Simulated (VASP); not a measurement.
## GaN: single point with r2SCAN

The system is GaN.

```
CELL_PARAMETERS angstrom
0.54930 2.55894 2.55894
2.55894 0.54930 2.55894
2.55894 2.55894 0.54930
ATOMIC_POSITIONS crystal
Ga 0.00000 0.00000 0.00000
N 0.75000 0.75000 0.75000
```

This cell differs from its parent crystal: ratio of the length along [111] to the lengths across it x 1.41, volume and fractional coordinates fixed.

- Program: VASP 6.6.1
- Task: single point
- Functional: r2SCAN
- Potentials or basis: VASP PAW PBE potentials, release 64 (Ga_d, N)
- Cutoff: 520 eV
- k mesh: 12 × 12 × 12
- Occupations: gaussian, width 0.05 eV
- Spin: no spin polarisation
- Dipole correction: no
- Further INCAR settings: ALGO = Normal; EDIFF = 1e-06; NBANDS = 16

- Pressure: 26.5 GPa
- Largest force: 0.229 eV/Å
- Band gap on the k mesh: zero (band 9 reaches 5.88 eV, above the bottom of band 10 at 5.72 eV)

Forces on the atoms (eV/Å):
```
Ga  -0.132 -0.132 -0.132
N    0.132  0.132  0.132
```

Stress tensor (GPa, compression positive):
```
 26.47 -32.95 -32.95
-32.95  26.47 -32.95
-32.95 -32.95  26.47
```

Levels at points of the mesh, in eV from the Fermi level:
| k point | band 5 | band 6 | band 7 | band 8 | band 9 | band 10 | band 11 | band 12 | band 13 | band 14 |
| --- | --- | --- | --- | --- | --- | --- | --- | --- | --- | --- |
| (0.00, 0.00, 0.00) | -14.46 | -14.46 | -2.80 | -1.17 | 0.11 | 0.11 | 9.47 | 13.78 | 13.78 | 15.75 |
| (0.50, 0.00, 0.00) | -14.30 | -12.73 | -7.75 | -2.32 | -1.58 | 2.58 | 6.77 | 10.65 | 11.88 | 14.88 |
| (0.50, 0.50, 0.00) | -14.30 | -12.65 | -7.11 | -4.04 | -2.08 | 2.07 | 7.40 | 9.96 | 14.69 | 15.86 |
| (0.50, 0.50, 0.50) | -14.45 | -14.23 | -8.27 | -0.13 | -0.13 | 5.24 | 8.48 | 13.97 | 13.97 | 18.81 |

Wall time 3.5 min on 1 thread of Intel(R) Xeon(R) Platinum 8559C (Emerald Rapids) (shared host), peak memory 0.21 GiB.

Caveat: the PAW data sets were made with another functional, which shifts forces and pressure a little.
